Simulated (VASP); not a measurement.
# InSb (F-43m) in VASP: elastic constants with PBEsol

Aim: the elastic constants of InSb with PBEsol.

All numbers are computed with VASP 6.6.1; they aren't measurements. Logs are shortened: lines on timing, memory, paths and dates and some standing lists are left out, and cuts for length are marked.

## 1. The cell of the first run

It takes space group F-43m (No. 216, cubic). The conventional cell has a = 6.076 Å, b = 6.076 Å, c = 6.076 Å, α = 90.00°, β = 90.00°, γ = 90.00°. In (site symmetry -43m) has 4 Sb at 2.63 Å within 3.5 Å. Sb (site symmetry -43m) has 4 In at 2.63 Å within 3.5 Å.

## 2. Elastic constants, PBEsol

Input file INCAR:

```
SYSTEM = InSb
PREC = Accurate
ENCUT = 600
EDIFF = 1E-8
ISMEAR = -1
SIGMA = 0.1
LREAL = .FALSE.
LASPH = .TRUE.
NELM = 100
ALGO = Normal
ISIF = 3
LWAVE = .FALSE.
LCHARG = .FALSE.
GGA = PS
IBRION = 6
NFREE = 2
POTIM = 0.015
NSW = 1
```

Input file KPOINTS:

```
Automatic mesh
0
G
  12 12 12
  0 0 0
```

Input file POSCAR:

```
InSb
1.0
    0.0000000000      3.0379938055      3.0379938055
    3.0379938055      0.0000000000      3.0379938055
    3.0379938055      3.0379938055      0.0000000000
In Sb
1 1
Direct
    0.0000000000      0.0000000000      0.0000000000
    0.7500000000      0.7500000000      0.7500000000
```

Potentials or basis: VASP PAW PBE potentials, release 64 (In_d, Sb).

The run is started by

```console
$ cat potpaw_PBE.64/In_d/POTCAR potpaw_PBE.64/Sb/POTCAR > POTCAR
$ mpirun -np 1 vasp_std > vasp.out
```

OUTCAR:

```text
SYSTEM = InSb
   PREC = Accurate
   ENCUT = 600
   EDIFF = 1E-8
   ISMEAR = -1
   LREAL = .FALSE.
   LASPH = .TRUE.
   NELM = 100
   ISIF = 3
   GGA = PS
   IBRION = 6
   NFREE = 2
   POTIM = 0.015
   NSW = 1

 ion  position               nearest neighbor table
   1  0.000  0.000  0.000-   2 2.63   2 2.63   2 2.63   2 2.63
   2  0.750  0.750  0.750-   1 2.63   1 2.63   1 2.63   1 2.63

  LATTYP: Found a face centered cubic cell.
 ALAT       =     6.0759876110

  Lattice vectors:

 A1 = (   0.0000000000,   3.0379938055,   3.0379938055)
 A2 = (   3.0379938055,   0.0000000000,   3.0379938055)
 A3 = (   3.0379938055,   3.0379938055,   0.0000000000)

Analysis of symmetry for initial positions (statically):
=====================================================================
 Subroutine PRICEL returns:
 Original cell was already a primitive cell.

 Routine SETGRP: Setting up the symmetry group for a
 face centered cubic supercell.

 Subroutine GETGRP returns: Found 24 space group operations
 (whereof 24 operations were pure point group operations)
 out of a pool of 48 trial point group operations.

The static configuration has the point symmetry T_d .

Analysis of symmetry for dynamics (positions and initial velocities):
=====================================================================
 Subroutine PRICEL returns:
 Original cell was already a primitive cell.

 Routine SETGRP: Setting up the symmetry group for a
 face centered cubic supercell.

 Subroutine GETGRP returns: Found 24 space group operations
 (whereof 24 operations were pure point group operations)
 out of a pool of 48 trial point group operations.

The dynamic configuration has the point symmetry T_d .

 Subroutine INISYM returns: Found 24 space group operations
 (whereof 24 operations are pure point group operations),
 and found     1 'primitive' translations

[... 714 lines left out ...]
      3      -7.8239      2.00000
      4      -7.7196      2.00000
      5      -7.7131      2.00000
      6      -2.7807      2.00000
      7       0.7167      2.00000
      8       4.1928      2.00000
      9       5.5394      2.00000
     10       9.1897      0.00000
     11      10.9615      0.00000
     12      11.8443      0.00000
     13      14.1078      0.00000

 [... further k-points ...]

------------------------ aborting loop because EDIFF is reached ----------------------------------------

  FORCE on cell =-STRESS in cart. coord.  units (eV):
  Direction    XX          YY          ZZ          XY          YZ          ZX
  --------------------------------------------------------------------------------------
  -------------------------------------------------------------------------------------
  Total        5.2688527      5.2733828      5.2733828      0.0000000     -0.2510721      0.0000000
  in kB      150.5344814    150.6639088    150.6639088      0.0000000     -7.1732913      0.0000000
  external PRESSURE =     150.6207663 kB  Pullay stress =       0.0000000 kB
[... 17 lines left out ...]
  FREE ENERGIE OF THE ION-ELECTRON SYSTEM (eV)
  ---------------------------------------------------
  free  energy   TOTEN  =        -7.1915910394 eV

  energy  without entropy=       -7.1911542314  energy(sigma->0) =       -7.19137264

 INTERNAL STRAIN TENSORS FROM STRAINED CELLS
 ============================================

 INTERNAL STRAIN TENSOR FOR ION    1 for displacements in x,y,z  (eV/Angst):
          X           Y           Z          XY          YZ          ZX
  --------------------------------------------------------------------------------
  x     0.00000     0.00000    -0.00000    -0.00000   -16.71291     0.00000
  y     0.00000    -0.00000     0.00000    -0.00000    -0.00000   -16.71261
  z     0.00000     0.00000    -0.00000   -16.71286    -0.00000     0.00000

 INTERNAL STRAIN TENSORS FROM DISPLACED ATOMS
 ============================================

 INTERNAL STRAIN TENSOR FOR ION    1 for displacements in x,y,z  (eV/Angst):
          X           Y           Z          XY          YZ          ZX
  --------------------------------------------------------------------------------
  x     0.00000     0.00000     0.00000     0.00000   -16.74747     0.00000
  y     0.00000     0.00000     0.00000     0.00000     0.00000   -16.74747
  z     0.00000     0.00000     0.00000   -16.74747     0.00000     0.00000

 INTERNAL STRAIN TENSOR FOR ION    2 for displacements in x,y,z  (eV/Angst):
          X           Y           Z          XY          YZ          ZX
  --------------------------------------------------------------------------------
  x     0.00000     0.00000     0.00000     0.00000    16.73934     0.00000
  y     0.00000     0.00000     0.00000     0.00000     0.00000    16.73934
  z     0.00000     0.00000     0.00000    16.73934     0.00000     0.00000

 Eigenvectors and eigenvalues of the dynamical matrix
 ----------------------------------------------------

   1 f  =    6.836438 THz    42.954605 2PiTHz  228.039014 cm-1    28.273222 meV
             X         Y         Z           dx          dy          dz
      0.000000  0.000000  0.000000     0.000000    0.717503    0.000000
      4.556991  4.556991  4.556991     0.000000   -0.696556    0.000000
[... 21 lines left out ...]
   6 f/i=    0.001117 THz     0.007015 2PiTHz    0.037243 cm-1     0.004618 meV
             X         Y         Z           dx          dy          dz
      0.000000  0.000000  0.000000     0.000000    0.000000   -0.696556
      4.556991  4.556991  4.556991     0.000000    0.000000   -0.717503

--------------------------------------------------------------------------------------------------------

 ELASTIC MODULI CONTR FROM IONIC RELAXATION (kBar)
 Direction    XX          YY          ZZ          XY          YZ          ZX
 --------------------------------------------------------------------------------
 XX          -0.0000     -0.0000      0.0000     -0.0000      0.0000      0.0000
 YY          -0.0000     -0.0000      0.0000     -0.0000      0.0000      0.0000
 ZZ           0.0000      0.0000     -0.0000      0.0000     -0.0000     -0.0000
 XY          -0.0000     -0.0000      0.0000   -708.8046      0.0000      0.0000
 YZ           0.0000      0.0000     -0.0000      0.0000   -708.8046     -0.0000
 ZX           0.0000      0.0000     -0.0000      0.0000     -0.0000   -708.8046
 --------------------------------------------------------------------------------

 TOTAL ELASTIC MODULI (kBar)
 Direction    XX          YY          ZZ          XY          YZ          ZX
 --------------------------------------------------------------------------------
 XX        1040.9980    856.9667    856.9667      0.0000      0.0000      0.0000
 YY         856.9667   1040.9980    856.9667     -0.0000      0.0000      0.0000
 ZZ         856.9667    856.9667   1040.9980      0.0000     -0.0000      0.0000
 XY           0.0000     -0.0000      0.0000    226.2566      0.0000      0.0000
 YZ           0.0000      0.0000     -0.0000      0.0000    226.2566     -0.0000
 ZX           0.0000      0.0000      0.0000      0.0000     -0.0000    226.2566
 --------------------------------------------------------------------------------
```

Run time: 76 min. Hardware: 1 thread of Intel Xeon 8259CL, shared host; peak memory 0.82 GiB.

What came out:

```
Elastic constants C11, C12, C44                         : 119, 101, 23 GPa
Voigt bulk modulus                                      : 107 GPa
Highest phonon frequency at Γ, LO-TO splitting left out : 228 cm⁻¹
```

Phonon frequencies in cm⁻¹ (negative: imaginary):
```tsv
q point	frequencies
(0.000, 0.000, 0.000)	0 0 0 228 228 228
```

Elastic tensor in Voigt notation (GPa, in the Cartesian axes of the cell as first typed):
```
119 101 101   0   0   0
101 119 101   0   0   0
101 101 119   0   0   0
  0   0   0  23   0   0
  0   0   0   0  23   0
  0   0   0   0   0  23
```

Clamped-ion elastic tensor (GPa):
```
119 101 101   0   0   0
101 119 101   0   0   0
101 101 119   0   0   0
  0   0   0  94   0   0
  0   0   0   0  94   0
  0   0   0   0   0  94
```

Note on the elastic constants: the cell is under a pressure of 15.1 GPa, the mean of the first three numbers on the first "in kB" line of OUTCAR. That line isn't among those quoted here. VASP's IBRION = 6 tables leave the pressure out of the nine constants of the upper-left block (C11, C12, …, C33). This is a convention, and it matters only for a stressed cell: the moduli and the test of stability need the slopes of stress against strain, which include it. So 15.1 GPa was added to those nine, and the others, such as C44, are unchanged. That makes C11 119 GPa in place of 104, and the Voigt bulk modulus 107 GPa in place of 92. The table in the OUTCAR excerpt is as VASP printed it.

Caveat: the cell is under stress, which shifts elastic constants; the PAW data sets were made with another functional, which shifts forces and pressure a little; spin-orbit coupling is left out, which moves the levels of the heavy elements.
